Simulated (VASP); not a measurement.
# Ta in VASP: single point with BLYP

Aim: the single point of Ta with BLYP.

Program: VASP 6.6.1. These are calculated values, not measurements. Logs are shortened: lines on timing, memory, paths and dates and some standing lists are left out, and cuts for length are marked.

**1. The cell of the first run**

The cell holds a wire or tube with vacuum around it, 4 atoms: a = 22.709 Å, b = 22.709 Å, c = 2.377 Å, α = 90.00°, β = 90.00°, γ = 90.00°.

**2. Single point, BLYP**

INCAR

```
SYSTEM = Ta
  AGGAC = 1.0
  AGGAX = 1.0
  ALDAC = 0.0
  ALDAX = 1.0
  ALGO = All
  EDIFF = 1E-6
  ENCUT = 500
  GGA = B5
  GGA_COMPAT = .FALSE.
  ISEARCH = 1
  ISIF = 2
  ISMEAR = -1
  KPAR = 4
  LASPH = .TRUE.
  LCHARG = .FALSE.
  LREAL = .FALSE.
  LWAVE = .FALSE.
  NBANDS = 30
  NELM = 300
  PREC = Accurate
  SIGMA = 0.1
```

KPOINTS

```
k-points
0
G
  2 2 11
  0 0 0
```

POSCAR

```
Ta
1.0
   22.7091110000      0.0000000000      0.0000000000
    0.0000000000     22.7091110000      0.0000000000
    0.0000000000      0.0000000000      2.3772800000
Ta
4
Direct
    0.3186290000      0.8186290000      0.0000000000
    0.6813710000      0.1813710000      0.0000000000
    0.1813710000      0.3186290000      0.0000000000
    0.8186290000      0.6813710000      0.0000000000
```

Potentials or basis: VASP PAW PBE potentials, release 64 (Ta_pv).

The run is started by

```sh
$ cat potpaw_PBE.64/Ta_pv/POTCAR > POTCAR
$ mpirun -np 4 vasp_std > vasp.out
```

OUTCAR:

```text
SYSTEM = Ta
   EDIFF = 1E-6
   ENCUT = 500
   GGA = B5
   ISIF = 2
   ISMEAR = -1
   LASPH = .TRUE.
   LREAL = .FALSE.
   NELM = 300
   PREC = Accurate

 ion  position               nearest neighbor table
   1  0.319  0.819  0.000-
   2  0.681  0.181  0.000-
   3  0.181  0.319  0.000-
   4  0.819  0.681  0.000-

  LATTYP: Found a simple tetragonal cell.
 ALAT       =    22.7091110000
 C/A-ratio  =     0.1046839746

  Lattice vectors:

 A1 = (  22.7091110000,   0.0000000000,   0.0000000000)
 A2 = (   0.0000000000,  22.7091110000,   0.0000000000)
 A3 = (   0.0000000000,   0.0000000000,   2.3772800000)

Analysis of symmetry for initial positions (statically):
=====================================================================
 Subroutine PRICEL returns:
 Original cell was already a primitive cell.

 Routine SETGRP: Setting up the symmetry group for a
 simple tetragonal supercell.

 Subroutine GETGRP returns: Found 16 space group operations
 (whereof  8 operations were pure point group operations)
 out of a pool of 16 trial point group operations.

The static configuration has the point symmetry C_4h.
 The point group associated with its full space group is D_4h.

Analysis of symmetry for dynamics (positions and initial velocities):
=====================================================================
 Subroutine PRICEL returns:
 Original cell was already a primitive cell.

 Routine SETGRP: Setting up the symmetry group for a
 simple tetragonal supercell.

 Subroutine GETGRP returns: Found 16 space group operations
 (whereof  8 operations were pure point group operations)
 out of a pool of 16 trial point group operations.

The dynamic configuration has the point symmetry C_4h.
 The point group associated with its full space group is D_4h.

 Subroutine INISYM returns: Found 16 space group operations
 (whereof  8 operations are pure point group operations),
 and found     1 'primitive' translations

----------------------------------------------------------------------------------------

                                     Primitive cell

[... 79 lines left out ...]
   ISTART =      0    job   : 0-new  1-cont  2-samecut
   ICHARG =      2    charge: 1-file 2-atom 10-const
   ISPIN  =      1    spin polarized calculation?
   LNONCOLLINEAR =      F non collinear calculations
   LSORBIT =      F    spin-orbit coupling
   LASPH  =      T    aspherical Exc in radial PAW
   ENCUT  =  500.0 eV  36.75 Ry    6.06 a.u.  41.40 41.40  4.33*2*pi/ulx,y,z
   NELM   =    300;   NELMIN=  2; NELMDL= -5     # of ELM steps
   EDIFF  = 0.1E-05   stopping-criterion for ELM
   LREAL  =      F    real-space projection
   EDIFFG = 0.1E-04   stopping-criterion for IOM
   NSW    =      0    number of steps for IOM
   IBRION =     -1    ionic relax: 0-MD 1-quasi-New 2-CG
   NFREE  =      0    steps in history (QN), initial steepest desc. (CG)
   ISIF   =      2    stress and relaxation
   ISYM   =      2    0-nonsym 1-usesym 2-fastsym
   POTIM  = 0.5000    time-step for ionic-motion
   TEBEG  =    0.0;   TEEND  =   0.0 temperature during run
   PSTRESS=    0.0 pullay stress
   NELECT =      44.0000    total number of electrons
   NUPDOWN=      -1.0000    fix difference up-down
   EMIN   =  10.00;   EMAX   =-10.00  energy-range for DOS
   EFERMI =   0.00;   METHOD = LEGACY
   ISMEAR =    -1;   SIGMA  =   0.10  broadening in eV -4-tet -1-fermi 0-gaus
   EFERMI_NEDOS =   21; number of points for ismear=-14 and -15
   IALGO  =     58    algorithm
   IMIX   =      4    mixing-type and parameters
     AMIX     =   0.40;   BMIX     =  1.00
     AMIX_MAG =   1.60;   BMIX_MAG =  1.00
  volume/ion in A,a.u.               =     306.49      2068.32
  Fermi-wavevector in a.u.,A,eV,Ry     =   0.540006  1.020464  3.967552  0.291607
  Thomas-Fermi vector in A             =   1.566943
   LORBIT       =      0    0 simple, 1 ext, 2 COOP (PROOUT), +10 PAW based schemes
   GGA     = B5    functional components
   LHFCALC =     F    Hartree Fock is set to
   AEXX    =    0.0000 exact exchange contribution
   IVDW    =     0    specifies the selected vdW correction
   LEPSILON=     F    determine dielectric tensor
   LRPA    =     F    only Hartree local field effects (RPA)
 non-spin polarized calculation
  energy-cutoff  :      500.00
  volume of cell :     1225.97
 maximum number of plane-waves:     31277
 NGX is ok and might be reduce to   168

 number of electron      43.9999999 magnetization

 Free energy of the ion-electron system (eV)
  ---------------------------------------------------
  ext. energy  EPLUGINS =         0.00000000
  ---------------------------------------------------
  free energy    TOTEN  =       -24.41751092 eV

  energy without entropy =      -24.00848030  energy(sigma->0) =      -24.21299561

 E-fermi :  -3.2816     XC(G=0):  -1.7210

 val. band max:       -3.3603562808   @ k =   0.5000   0.5000   0.0909
 cond. band min:      -3.2728061709   @ k =   0.0000   0.0000   0.1818
 fundamental gap:      0.0875501099
 Fermi energy:        -3.2815793853

 k-point     1 :       0.0000    0.0000    0.0000
  band No.  band energies     occupation
      1     -37.8001      2.00000
      2     -37.8001      2.00000
      3     -37.8001      2.00000
      4     -37.8001      2.00000
      5     -37.8001      2.00000
      6     -37.8001      2.00000
[... 583 lines left out ...]
     29      -1.1011      0.00000
     30      -1.1011      0.00000

------------------------ aborting loop because EDIFF is reached ----------------------------------------

  FORCE on cell =-STRESS in cart. coord.  units (eV):
  Direction    XX          YY          ZZ          XY          YZ          ZX
  --------------------------------------------------------------------------------------
  -------------------------------------------------------------------------------------
  Total       -0.0004745     -0.0004745      9.7299151      0.0000000     -0.0000000     -0.0000000
  in kB       -0.0006201     -0.0006201     12.7156636      0.0000000     -0.0000000     -0.0000000
  external PRESSURE =       4.2381411 kB  Pullay stress =       0.0000000 kB

 VOLUME and BASIS-vectors are now :
 -----------------------------------------------------------------------------
  energy-cutoff  :      500.00
  volume of cell :     1225.97
      direct lattice vectors                 reciprocal lattice vectors
    22.709111000  0.000000000  0.000000000     0.044035189  0.000000000  0.000000000
     0.000000000 22.709111000  0.000000000     0.000000000  0.044035189  0.000000000
     0.000000000  0.000000000  2.377280000     0.000000000  0.000000000  0.420648809

 POSITION                                       TOTAL-FORCE (eV/Angst)
 -----------------------------------------------------------------------------------
      7.23578     18.59034      0.00000        -0.000222     -0.000222     -0.000000
     15.47333      4.11877      0.00000         0.000222      0.000222     -0.000000
      4.11877      7.23578      0.00000         0.000222     -0.000222      0.000000
     18.59034     15.47333      0.00000        -0.000222      0.000222     -0.000000
 -----------------------------------------------------------------------------------
    total drift:                                0.000000     -0.000000      0.000000

  FREE ENERGIE OF THE ION-ELECTRON SYSTEM (eV)
  ---------------------------------------------------
  free  energy   TOTEN  =       -24.4175109198 eV

  energy  without entropy=      -24.0084799963  energy(sigma->0) =      -24.21299546
```

OSZICAR:

```text
N       E                     dE             d eps       ncg     rms           ort
DAV:   1     0.218141681421E+03    0.21814E+03   -0.16398E+04   540   0.897E+02
DAV:   2     0.821065360974E+01   -0.20993E+03   -0.19801E+03   540   0.198E+02
DAV:   3    -0.218600810198E+02   -0.30071E+02   -0.25144E+02   540   0.429E+01
[... 21 lines left out ...]
CGA: 169    -0.244175090320E+02   -0.12186E-05   -0.40569E-05   540   0.762E-04  -0.100E-04
CGA: 170    -0.244175116497E+02   -0.26177E-05   -0.24018E-05   540   0.560E-04   0.117E-04
 trl 171    -0.244175134053E+02   -0.17556E-05   -0.38079E-05   540   0.646E-04   0.568E-04
SDA: 172    -0.244175114723E+02    0.17746E-06   -0.38079E-05   540   0.467E-04   0.534E-04
 trl 173    -0.244175109198E+02    0.55243E-06    0.12951E-06   540   0.467E-04   0.203E-04
   1 F= -.24417511E+02 E0= -.24212995E+02  d E =-.409031E+00
```

stdout:

```text
POSCAR found type information on POSCAR Ta
 POSCAR found :  1 types and       4 ions
 scaLAPACK will be used
 -----------------------------------------------------------------------------
|                                                                             |
|                                                                             |
[... 100 lines left out ...]
 gam= 0.919 g(H,U,f)=  0.417E-02 0.865E-04 0.731E-03 ort(H,U,f) = 0.716E-03 0.692E-04-0.566E-03
 gam= 0.919 trial= 0.142  step=  0.1440 mean=  0.1419
 gam= 0.000 g(H,U,f)=  0.392E-02 0.803E-04 0.816E-03 ort(H,U,f) =-0.126E-03 0.937E-04-0.169E-03
 gam= 0.000 trial= 0.142  step=  0.8014 mean=  0.1421
  continued last = 0.480  step=  0.9113 harm=  0.9113 4th-ord=  1.4758
  continued last = 1.079  step=  0.9295 harm=  0.9383 4th-ord=  0.
```

Wall time 48 min (4 MPI ranks of AMD EPYC 9R45 (Zen 5), shared host); peak memory 1.6 GiB.

What came out:

```
Free energy            : -24.4175 eV
Band gap on the k mesh : zero (bands 22 and 23 overlap by 2.36 eV)
```

Caveat: the PAW data sets were made with another functional, which shifts forces and pressure a little; spin-orbit coupling is left out, which moves the levels of the heavy elements.

The gap in the log of VASP goes by the Fermi energy; the results here count the filled bands.